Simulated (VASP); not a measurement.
Ta5Ti3: single point with PBE

The system is Ta5Ti3.

```
Ti Ta
1.0
     5.41139    0.00000    0.00000
     0.00000    5.41139    0.00000
     0.00000    0.00000    5.41139
Ti Ta
3 5
Direct
  0.00000 0.50000 0.50000
  0.50000 0.00000 0.50000
  0.50000 0.50000 0.00000
  0.50000 0.00000 0.00000
  0.00000 0.50000 0.00000
  0.00000 0.00000 0.50000
  0.50000 0.50000 0.50000
  0.00000 0.00000 0.00000
```

The cell was generated, and may not be a known phase.

- Program: VASP 6.6.1
- Task: single point
- Functional: PBE
- Potentials or basis: VASP PAW PBE potentials, release 64 (Ti_sv, Ta_pv)
- Cutoff: 500 eV
- k mesh: 3 × 3 × 3
- Occupations: gaussian, width 0.2 eV
- Spin: no spin polarisation

```json
{
  "Pressure": "0.0 GPa",
  "Band gap on the k mesh": "zero (an odd number of electrons rules out a gap without spin polarisation)"
}
```

Levels at points of the mesh, in eV from the Fermi level:
| k point | band 44 | band 45 | band 46 | band 47 | band 48 | band 49 |
| --- | --- | --- | --- | --- | --- | --- |
| (0.00, 0.00, 0.00) | -0.65 | -0.65 | -0.02 | -0.02 | -0.02 | 2.17 |

Run time: 66 s on 1 thread of Intel Xeon 8481C, with other jobs on the host, peak memory 0.24 GiB.

Caveat: the k points lie up to 0.39 Å⁻¹ apart, too coarse for converged energies and pressures of a metal; spin-orbit coupling is left out, which moves the levels of the heavy elements.
